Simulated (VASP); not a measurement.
**InSb: single point with PBEsol**

InSb:

```
In Sb
1.0
     6.09922    0.00000    0.00000
     0.00000    6.12244    0.00000
     0.00000    0.00000    3.27287
In Sb
2 2
Direct
  0.00000 0.00000 0.07430
  0.50000 0.50000 0.92570
  0.00000 0.50000 0.27038
  0.50000 0.00000 0.72962
```

This cell differs from its parent crystal: strained and its atoms moved.

```yaml
Program: VASP 6.6.1
Task: single point
Functional: PBEsol
Potentials_or_basis: VASP PAW PBE potentials, release 64 (In_d, Sb)
Cutoff: 500 eV
k_mesh: 8 × 8 × 14
Occupations: gaussian, width 0.1 eV
Spin: no spin polarisation
```

| Quantity | Value |
| --- | --- |
| Pressure | -5.3 GPa |
| Largest force | 0.143 eV/Å |
| Band gap on the k mesh | zero (bands 18 and 19 overlap by 2.61 eV) |

Forces on the atoms (eV/Å):
```
In   0.000  0.000 -0.031
In   0.000  0.000  0.031
Sb   0.000  0.000 -0.143
Sb   0.000  0.000  0.143
```

Stress tensor (GPa, compression positive):
```
-6.10  0.00  0.00
 0.00 -4.75  0.00
 0.00  0.00 -4.99
```

Levels at points of the mesh, in eV from the Fermi level:
```tsv
k point	band 16	band 17	band 18	band 19	band 20	band 21
(0.00, 0.00, 0.00)	-3.63	-1.88	-1.77	3.32	3.55	4.37
(0.50, 0.00, 0.00)	-3.26	0.08	0.08	2.81	2.81	4.03
(0.00, 0.50, 0.00)	-3.18	0.11	0.11	2.77	2.77	4.01
(0.50, 0.50, 0.00)	-0.41	1.40	1.40	1.45	1.45	1.85
(0.00, 0.00, 0.50)	-1.57	-1.20	-0.95	-0.71	-0.41	0.15
(0.50, 0.00, 0.50)	-2.17	-1.32	-1.32	-1.18	-1.18	2.67
(0.00, 0.50, 0.50)	-2.08	-0.94	-0.94	-0.62	-0.62	2.09
(0.50, 0.50, 0.50)	-3.68	-2.48	-2.48	2.60	2.60	2.86
```

Run time: 12 min on 1 thread of Oxide Virtual Turin-like Processor, with other jobs on the host, peak memory 0.58 GiB.

Caveat: the cell differs from its parent crystal (strained and its atoms moved); the cell stands under tension; the PAW data sets were made with another functional, which shifts forces and pressure a little; spin-orbit coupling is left out, which moves the levels of the heavy elements.
